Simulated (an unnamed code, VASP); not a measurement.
## One calculation of BaTiO3, two programs

```xyz
5
Lattice="2.8401 1.6397 2.3314 -2.8401 1.6397 2.3314 0.0000 -3.2795 2.3314" Properties=species:S:1:pos:R:3 pbc="T T T"
Ba    0.0000    0.0000    0.0088
Ti    0.0000    0.0000    3.5997
O    -1.3930    0.8042    4.5583
O     0.0000   -1.6085    4.5583
O     1.3930    0.8042    4.5583
```

Change from the starting cell: polar distortion scaled by 1.00.

Alike in both runs: task single point; functional r2SCAN; k mesh 9 × 9 × 9; no spin polarisation.

```csv
,VASP,unnamed code
version,VASP 6.6.1,unnamed code
potentials or method,"VASP PAW PBE potentials, release 64 (Ba_sv, Ti_sv, O)","scalar-relativistic, plane waves, PAW"
plane-wave cutoff (eV),660,600
occupations,"gaussian, width 0.01 eV",fixed
valence electrons in the cell,40,40
```

|  | VASP | unnamed code | unnamed code less VASP |
| --- | --- | --- | --- |
| gap on the k mesh at the Fermi level (eV) | 2.88 | 2.90 | +0.024 |
| least direct gap on the mesh (eV) | 3.31 | 3.29 | -0.020 |
| pressure (GPa) | 1.7 | 0.0 | -1.68 |
| traceless stress, the component that is largest in VASP (GPa) | -0.09 | 0.00 | +0.094 |
| rms of the force components (eV/Å) | 0.059 | 0.001 | -0.0588 |

VASP's potentials were made for PBE, not for r2SCAN. Atom by atom the forces differ by 0.059 eV/Å (rms over components).

Spin-orbit coupling is off throughout.

Run times:

|  | VASP | unnamed code |
| --- | --- | --- |
| wall time | not given | 11 s |
| run on | 1 core | 4 threads |
| processor | virtual AMD Turin | Intel Xeon 6975P-C (Granite Rapids) |
| launch command | `mpirun -np 1 vasp_std > vasp.out` | `dft run input.yaml --threads 4 --pin off --max-ram 10240MiB --backend cpu --events-out ev --progress --plain --runs-dir out` |

Each run was timed once on a shared host, so it is rough. A run may also have computed things that aren't shown. The unnamed code was a development build.
